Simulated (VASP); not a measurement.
# AlCu3 (Fm-3m) in VASP: further runs

The runs below take AlCu3 through elastic constants, with PBEsol.

Everything below comes from runs of VASP 6.6.1. Logs are shortened: lines on timing, memory, paths and dates and some standing lists are left out, and cuts for length are marked.

## Step 1: The cell of the first run

It takes space group Fm-3m (No. 225, cubic). The conventional cell has a = 5.768 Å, b = 5.768 Å, c = 5.768 Å, α = 90.00°, β = 90.00°, γ = 90.00°. Within 3.3 Å of Al (site symmetry m-3m) lie 14 Cu at 2.50 to 2.88 Å. Within 3.3 Å of Cu (site symmetry m-3m) lie 8 Cu at 2.50 Å and 6 Al at 2.88 Å. Cu (site symmetry -43m) has 4 Al at 2.50 Å and 10 Cu at 2.50 to 2.88 Å within 3.3 Å.

## Step 2: Elastic constants, PBEsol

File INCAR:

```
PREC     = Accurate       # precision mode
ENCUT    = 600            # plane-wave cutoff, eV
EDIFF    = 1E-8           # SCF threshold, eV
ISMEAR   = -1             # smearing method
SIGMA    = 0.15           # smearing width, eV
LREAL    = False          # projectors in reciprocal space
LASPH    = True           # aspherical terms in the spheres
NELM     = 80             # most SCF steps
ALGO     = Normal         # electronic algorithm
ISIF     = 3              # what is computed and relaxed
LWAVE    = False          # write WAVECAR
LCHARG   = False          # write CHGCAR
GGA      = PS             # functional
IBRION   = 6              # ionic algorithm
NFREE    = 2            
POTIM    = 0.015          # step
NSW      = 1              # ionic steps
```

File KPOINTS:

```
regular mesh
0
Gamma
  12 12 12
```

File POSCAR:

```
AlCu3
1.0
    0.0000000000      2.8840620794      2.8840620794
    2.8840620794      0.0000000000      2.8840620794
    2.8840620794      2.8840620794      0.0000000000
Al Cu
1 3
Direct
    0.0000000000      0.0000000000      0.0000000000
    0.5000000000      0.5000000000      0.5000000000
    0.2500000000      0.2500000000      0.2500000000
    0.7500000000      0.7500000000      0.7500000000
```

Potentials or basis: VASP PAW PBE potentials, release 64 (Al, Cu).

On the command line:

```bash
> cat potpaw_PBE.64/Al/POTCAR potpaw_PBE.64/Cu/POTCAR > POTCAR
> mpirun -np 1 vasp_std > vasp.out
```

OUTCAR:

```text
PREC = Accurate
   ENCUT = 600
   EDIFF = 1E-8
   ISMEAR = -1
   LREAL = False
   LASPH = True
   NELM = 80
   ISIF = 3
   GGA = PS
   IBRION = 6
   NFREE = 2
   POTIM = 0.015
   NSW = 1

 ion  position               nearest neighbor table
   1  0.000  0.000  0.000-   4 2.50   4 2.50   4 2.50   3 2.50   4 2.50   3 2.50   3 2.50   3 2.50
                             2 2.88   2 2.88   2 2.88   2 2.88   2 2.88   2 2.88
   2  0.500  0.500  0.500-   3 2.50   3 2.50   3 2.50   3 2.50   4 2.50   4 2.50   4 2.50   4 2.50
                             1 2.88   1 2.88   1 2.88   1 2.88   1 2.88   1 2.88
   3  0.250  0.250  0.250-   1 2.50   1 2.50   1 2.50   1 2.50   2 2.50   2 2.50   2 2.50   2 2.50

   4  0.750  0.750  0.750-   2 2.50   2 2.50   2 2.50   1 2.50   2 2.50   1 2.50   1 2.50   1 2.50

  LATTYP: Found a face centered cubic cell.
 ALAT       =     5.7681241588

  Lattice vectors:

 A1 = (   0.0000000000,   2.8840620794,   2.8840620794)
 A2 = (   2.8840620794,   0.0000000000,   2.8840620794)
 A3 = (   2.8840620794,   2.8840620794,   0.0000000000)

Analysis of symmetry for initial positions (statically):
=====================================================================
 Subroutine PRICEL returns:
 Original cell was already a primitive cell.

 Routine SETGRP: Setting up the symmetry group for a
 face centered cubic supercell.

 Subroutine GETGRP returns: Found 48 space group operations
 (whereof 48 operations were pure point group operations)
 out of a pool of 48 trial point group operations.

The static configuration has the point symmetry O_h .

Analysis of symmetry for dynamics (positions and initial velocities):
=====================================================================
 Subroutine PRICEL returns:
 Original cell was already a primitive cell.

 Routine SETGRP: Setting up the symmetry group for a
 face centered cubic supercell.

 Subroutine GETGRP returns: Found 48 space group operations
 (whereof 48 operations were pure point group operations)
 out of a pool of 48 trial point group operations.

The dynamic configuration has the point symmetry O_h .

 Subroutine INISYM returns: Found 48 space group operations
 (whereof 48 operations are pure point group operations),
 and found     1 'primitive' translations

----------------------------------------------------------------------------------------

                                     Primitive cell

  volume of cell :      47.9782

  direct lattice vectors                    reciprocal lattice vectors
     0.000000000  2.884062079  2.884062079    -0.173366587  0.173366587  0.173366587
     2.884062079  0.000000000  2.884062079     0.173366587 -0.173366587  0.173366587
     2.884062079  2.884062079  0.000000000     0.173366587  0.173366587 -0.173366587

  length of vectors
     4.078679707  4.078679707  4.078679707     0.300279737  0.300279737  0.300279737

  position of ions in fractional coordinates (direct lattice)
     0.000000000  0.000000000  0.000000000
     0.500000000  0.500000000  0.500000000
     0.250000000  0.250000000  0.250000000
     0.750000000  0.750000000  0.750000000

  ion indices of the primitive-cell ions
   primitive index   ion index
                 1           1
                 2           2
                 3           3
                 4           4

[... 111 lines left out ...]

 number of electron      36.0000014 magnetization

 Free energy of the ion-electron system (eV)
  ---------------------------------------------------
  ext. energy  EPLUGINS =         0.00000000
  ---------------------------------------------------
  free energy    TOTEN  =       -17.76714502 eV

  energy without entropy =      -17.69041999  energy(sigma->0) =      -17.72878251

------------------------ aborting loop because EDIFF is reached ----------------------------------------

  FORCE on cell =-STRESS in cart. coord.  units (eV):
  Direction    XX          YY          ZZ          XY          YZ          ZX
  --------------------------------------------------------------------------------------
  -------------------------------------------------------------------------------------
  Total        0.1715302      0.1715302      0.1715302     -0.0000000      0.0000000      0.0000000
  in kB        5.7280567      5.7280567      5.7280567     -0.0000000      0.0000000      0.0000000
  external PRESSURE =       5.7280567 kB  Pullay stress =       0.0000000 kB
[... 95 lines left out ...]
  FREE ENERGIE OF THE ION-ELECTRON SYSTEM (eV)
  ---------------------------------------------------
  free  energy   TOTEN  =       -17.7590897513 eV

  energy  without entropy=      -17.6830665650  energy(sigma->0) =      -17.72107816

[... ionic steps 4 to 16 ...]

--------------------------------------- Ionic step       17  -------------------------------------------

 number of electron      36.0000011 magnetization

------------------------ aborting loop because EDIFF is reached ----------------------------------------
[... 71 lines left out ...]
--------------------------------------- Ionic step       19  -------------------------------------------

 number of electron      36.0000011 magnetization

 Free energy of the ion-electron system (eV)
  ---------------------------------------------------
  ext. energy  EPLUGINS =         0.00000000
  ---------------------------------------------------
  free energy    TOTEN  =       -17.76644048 eV

  energy without entropy =      -17.68971082  energy(sigma->0) =      -17.72807565

 E-fermi :   8.6262     XC(G=0): -12.4946

 val. band max:        8.5762781603   @ k =   0.0000  -0.1667   0.1667
 cond. band min:       8.6501985280   @ k =  -0.5833  -0.2500  -0.3333
 fundamental gap:      0.0739203677
 Fermi energy:         8.6261932033

 k-point     1 :       0.0000    0.0000    0.0000
  band No.  band energies     occupation
      1      -2.0657      2.00000
      2       3.8458      2.00000
      3       3.8458      2.00000
      4       3.9298      2.00000
      5       3.9331      2.00000
      6       3.9360      2.00000
[... 589 lines left out ...]
     21      13.6577      0.00000
     22      14.3167      0.00000

 [... further k-points ...]
[... 5 lines left out ...]
  --------------------------------------------------------------------------------------
  -------------------------------------------------------------------------------------
  Total        0.1746391      0.1760647      0.1760647      0.0000000     -0.0001915      0.0000000
  in kB        5.8318768      5.8794812      5.8794812      0.0000000     -0.0063952      0.0000000
  external PRESSURE =       5.8636130 kB  Pullay stress =       0.0000000 kB
[... 19 lines left out ...]
  FREE ENERGIE OF THE ION-ELECTRON SYSTEM (eV)
  ---------------------------------------------------
  free  energy   TOTEN  =       -17.7664404835 eV

  energy  without entropy=      -17.6897108169  energy(sigma->0) =      -17.72807565

 INTERNAL STRAIN TENSORS FROM STRAINED CELLS
 ============================================

 INTERNAL STRAIN TENSOR FOR ION    1 for displacements in x,y,z  (eV/Angst):
          X           Y           Z          XY          YZ          ZX
  --------------------------------------------------------------------------------
  x     0.00000    -0.00000     0.00000     0.00000    -0.00000    -0.00000
  y    -0.00000     0.00000    -0.00000     0.00000    -0.00000     0.00000
  z    -0.00000     0.00000     0.00000     0.00000    -0.00000     0.00000

 INTERNAL STRAIN TENSORS FROM DISPLACED ATOMS
 ============================================

 INTERNAL STRAIN TENSOR FOR ION    1 for displacements in x,y,z  (eV/Angst):
          X           Y           Z          XY          YZ          ZX
  --------------------------------------------------------------------------------
  x     0.00000     0.00000     0.00000     0.00000     0.00000     0.00000
  y     0.00000     0.00000     0.00000     0.00000     0.00000     0.00000
  z     0.00000     0.00000     0.00000     0.00000     0.00000     0.00000

 INTERNAL STRAIN TENSOR FOR ION    4 for displacements in x,y,z  (eV/Angst):
          X           Y           Z          XY          YZ          ZX
  --------------------------------------------------------------------------------
  x     0.00000    -0.00000    -0.00000     0.00000    -0.01473     0.00000
  y     0.00000     0.00000     0.00000     0.00000     0.00000    -0.01473
  z     0.00000     0.00000     0.00000    -0.01473     0.00000     0.00000

 Eigenvectors and eigenvalues of the dynamical matrix
 ----------------------------------------------------

   1 f  =    8.973325 THz    56.381067 2PiTHz  299.317919 cm-1    37.110676 meV
             X         Y         Z           dx          dy          dz
      0.000000  0.000000  0.000000     0.621610    0.630851   -0.000000
      2.884062  2.884062  2.884062     0.049880    0.050622    0.000000
      1.442031  1.442031  1.442031    -0.227744   -0.231130    0.000000
      4.326093  4.326093  4.326093    -0.227744   -0.231130    0.000000
[... 71 lines left out ...]
  12 f/i=    0.003934 THz     0.024721 2PiTHz    0.131238 cm-1     0.016271 meV
             X         Y         Z           dx          dy          dz
      0.000000  0.000000  0.000000    -0.058039    0.047314   -0.344481
      2.884062  2.884062  2.884062    -0.088958    0.072519   -0.527993
      1.442031  1.442031  1.442031    -0.088948    0.072511   -0.527938
      4.326093  4.326093  4.326093    -0.088948    0.072511   -0.527938

--------------------------------------------------------------------------------------------------------

 ELASTIC MODULI CONTR FROM IONIC RELAXATION (kBar)
 Direction    XX          YY          ZZ          XY          YZ          ZX
 --------------------------------------------------------------------------------
 XX          -0.0000     -0.0000     -0.0000      0.0000      0.0000      0.0000
 YY          -0.0000     -0.0000     -0.0000      0.0000     -0.0000      0.0000
 ZZ          -0.0000     -0.0000     -0.0000      0.0000     -0.0000      0.0000
 XY           0.0000      0.0000      0.0000     -0.0023      0.0000     -0.0000
 YZ           0.0000     -0.0000     -0.0000      0.0000     -0.0023      0.0000
 ZX           0.0000      0.0000      0.0000     -0.0000      0.0000     -0.0023
 --------------------------------------------------------------------------------

 TOTAL ELASTIC MODULI (kBar)
 Direction    XX          YY          ZZ          XY          YZ          ZX
 --------------------------------------------------------------------------------
 XX        1557.2681   1481.0742   1481.0742     -0.0000      0.0000      0.0000
 YY        1481.0742   1557.2681   1481.0742      0.0000     -0.0000      0.0000
 ZZ        1481.0742   1481.0742   1557.2681      0.0000     -0.0000      0.0000
 XY          -0.0000      0.0000      0.0000   1180.4388      0.0000     -0.0000
 YZ           0.0000     -0.0000     -0.0000      0.0000   1180.4388      0.0000
 ZX           0.0000      0.0000      0.0000     -0.0000      0.0000   1180.4388
 --------------------------------------------------------------------------------
```

Run time: 2.4 h. Hardware: 1 thread of Oxide Virtual Turin-like, shared host; peak memory 0.9 GiB.

Results:

| Item | Value |
| --- | --- |
| Elastic constants C11, C12, C44 | 156, 149, 118 GPa |
| Voigt bulk modulus | 151 GPa |
| Highest phonon frequency at Γ | 299 cm⁻¹ |

Phonon frequencies in cm⁻¹ (negative: imaginary):
```csv
q point,frequencies
"(0.000, 0.000, 0.000)",0 0 0 164 164 164 195 195 195 299 299 299
```

Elastic tensor in Voigt notation (GPa, in the Cartesian axes of the cell as first typed):
```
156 149 149   0   0   0
149 156 149   0   0   0
149 149 156   0   0   0
  0   0   0 118   0   0
  0   0   0   0 118   0
  0   0   0   0   0 118
```

Clamped-ion elastic tensor (GPa):
```
156 149 149   0   0   0
149 156 149   0   0   0
149 149 156   0   0   0
  0   0   0 118   0   0
  0   0   0   0 118   0
  0   0   0   0   0 118
```

Note on the elastic constants: the cell is under a pressure of 0.57 GPa, the mean of the first three numbers on OUTCAR's first "in kB" line. With IBRION = 6, VASP's tables follow a convention in which the nine constants of the upper-left block (C11, C12, …, C33) lack the cell's pressure, while stability, moduli and sound speeds follow from the slopes of stress against strain, which include it. So 0.57 GPa was added to those nine, and the others, such as C44, are unchanged. The table in the OUTCAR excerpt is as VASP printed it.

Caveat: the PAW data sets were made with another functional, which shifts forces and pressure a little.

## Step 3: Elastic constants, PBEsol

This run uses another cell than the first one, of 11.77 Å³/atom.

File INCAR:

```
  PREC = Accurate
  ENCUT = 600
  EDIFF = 1E-8
  ISMEAR = -1
  SIGMA = 0.15
  LREAL = False
  LASPH = True
  NELM = 100
  ALGO = Fast
  ISIF = 3
  LWAVE = False
  LCHARG = True
  GGA = PS
  NBANDS = 26
  IBRION = 6
  NFREE = 2
  POTIM = 0.015
  NSW = 1
```

File KPOINTS:

```
Automatic mesh
0
Gamma
  12 12 12
```

File POSCAR:

```
AlCu3
1.0
    0.0000000000      2.8658643992      2.8658643992
    2.8658643992      0.0000000000      2.8658643992
    2.8658643992      2.8658643992      0.0000000000
Al Cu
1 3
Direct
    0.0000000000      0.0000000000      0.0000000000
    0.5000000000      0.5000000000      0.5000000000
    0.2500000000      0.2500000000      0.2500000000
    0.7500000000      0.7500000000      0.7500000000
```

Potentials or basis: VASP PAW PBE potentials, release 64 (Al, Cu).

On the command line:

```bash
> cat potpaw_PBE.64/Al/POTCAR potpaw_PBE.64/Cu/POTCAR > POTCAR
> mpirun -np 1 vasp_std > vasp.out
```

It took 2.2 h on 1 thread of Oxide Virtual Turin-like, shared host; peak memory 0.95 GiB.

The run converged. Its results:

```yaml
Elastic_constants_C11_C12_C44: 182, 173, 126 GPa
Voigt_bulk_modulus: 176 GPa
Highest_phonon_frequency_at_Γ: 310 cm⁻¹
```

Phonon frequencies in cm⁻¹ (negative: imaginary):
| q point | frequencies |
| --- | --- |
| (0.000, 0.000, 0.000) | 0 0 0 171 171 171 204 204 204 310 310 310 |

Elastic tensor in Voigt notation (GPa, in the Cartesian axes of the cell as first typed):
```
182 173 173   0   0   0
173 182 173   0   0   0
173 173 182   0   0   0
  0   0   0 126   0   0
  0   0   0   0 126   0
  0   0   0   0   0 126
```

Clamped-ion elastic tensor (GPa):
```
182 173 173   0   0   0
173 182 173   0   0   0
173 173 182   0   0   0
  0   0   0 126   0   0
  0   0   0   0 126   0
  0   0   0   0   0 126
```

Note on the elastic constants: here the cell is under a pressure of 3.6 GPa, so 3.6 GPa was added to the nine constants of the upper-left block (C11, C12, …, C33). That makes C11 182 GPa in place of 179, and the Voigt bulk modulus 176 GPa in place of 172.

Caveat: the cell is under stress, which shifts elastic constants; the PAW data sets were made with another functional, which shifts forces and pressure a little.
